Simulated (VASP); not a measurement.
Input of a VASP 6.6.1 run:

The input INCAR:

```
ALGO     = Normal         # electronic algorithm
EDIFF    = 1E-6           # SCF threshold, eV
ENCUT    = 500            # plane-wave cutoff, eV
GGA      = PE             # functional
GGA_COMPAT= F            
ISIF     = 2              # what is computed and relaxed
ISMEAR   = 0              # smearing method
LASPH    = T              # aspherical terms in the spheres
LCHARG   = F              # write CHGCAR
LREAL    = F              # projectors in reciprocal space
LWAVE    = F              # write WAVECAR
NBANDS   = 24             # bands
NELM     = 120            # most SCF steps
PREC     = Accurate       # precision mode
SIGMA    = 0.1            # smearing width, eV
```

KPOINTS

```
k-points
0
Gamma
  10 10 10
```

Contents of POSCAR:

```
Zr2B3
1.0
    4.2230287841      0.0000000000      0.0000000000
    0.0000000000      4.2230287841      0.0000000000
    0.0000000000      0.0000000000      4.2230287841
Zr B
2 3
Direct
    0.0000000000      0.0000000000      0.0000000000
    0.5000000000      0.5000000000      0.5000000000
    0.5000000000      0.0000000000      0.0000000000
    0.0000000000      0.5000000000      0.0000000000
    0.0000000000      0.0000000000      0.5000000000
```

Potentials or basis: VASP PAW PBE potentials, release 64 (Zr_sv, B).

Launch:

```sh
$ cat potpaw_PBE.64/Zr_sv/POTCAR potpaw_PBE.64/B/POTCAR > POTCAR
$ mpirun -np 1 vasp_std > vasp.out
```

Problem. Estimate the pressure.

Solution. 0.0 GPa.

Problem. Predict the band gap on the k mesh.

Solution. Zero (an odd number of electrons rules out a gap without spin polarisation).

Caveat: an odd number of electrons without spin polarisation forces a metal; a magnetic or distorted state may lie lower.

Cost: the PBE single point behind this (5 atoms in its input) took 64 s (wall time) on one MPI rank of Intel Xeon 8481C. The host was shared, so the time is rough.
